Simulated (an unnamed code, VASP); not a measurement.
NaLi2 in VASP and in the unnamed code

```xyz
6
Lattice="0.0000 3.5659 3.5659 3.5659 0.0000 3.5659 3.5659 3.5659 0.0000" Properties=species:S:1:pos:R:3 pbc="T T T"
Na    0.0000    0.0000    0.0000
Na    1.7830    1.7830    1.7830
Li    4.4574    4.4574    4.4574
Li    4.4574    2.6744    2.6744
Li    2.6744    2.6744    4.4574
Li    2.6744    4.4574    2.6744
```

Alike in both runs: task relaxation of cell and atoms; functional PBE; k mesh 4 × 4 × 4; occupations gaussian, width 0.1 eV; no spin polarisation.

|  | VASP | unnamed code |
| --- | --- | --- |
| version | VASP 6.6.1 | unnamed code |
| potentials or method | VASP PAW PBE potentials, release 64 (Na_sv, Li_sv), cutoff 970 eV | scalar-relativistic, plane waves, PAW |
| valence electrons in the cell | 30 | 30 |

VASP gave:

| Quantity | Value |
| --- | --- |
| gap on the k mesh at the Fermi level, each at its own relaxed structure (eV) | none |
| relaxed volume (Å³/atom) | 25.09 |
| relaxed cell length with the largest relative difference (Å) | 5.971 |

**Question.** Which values does the unnamed code return?

**Answer.** gap on the k mesh at the Fermi level, each at its own relaxed structure (eV): none; relaxed volume (Å³/atom): 25.55; relaxed cell length with the largest relative difference (Å): 6.008.

A gap of «none» marks a metal or a gap that the smearing closes.

The k mesh is coarse, so the values compare programs but aren't converged. Noted on VASP's run: the volume moved by over 15 %.

Run times:

- unnamed code: 6 s of wall time on 1 thread of an Intel Xeon 6975P-C (Granite Rapids), started by `dft run input.yaml --threads 1 --pin off --max-ram 2560MiB --backend cpu --events-out ev --progress --plain --runs-dir out`.

Each time is that of a single run on a host shared with other jobs, which can slow it. The unnamed code's time covers its whole relaxation, of 8 steps. The unnamed code was a development build. These times show the scale of the cost.
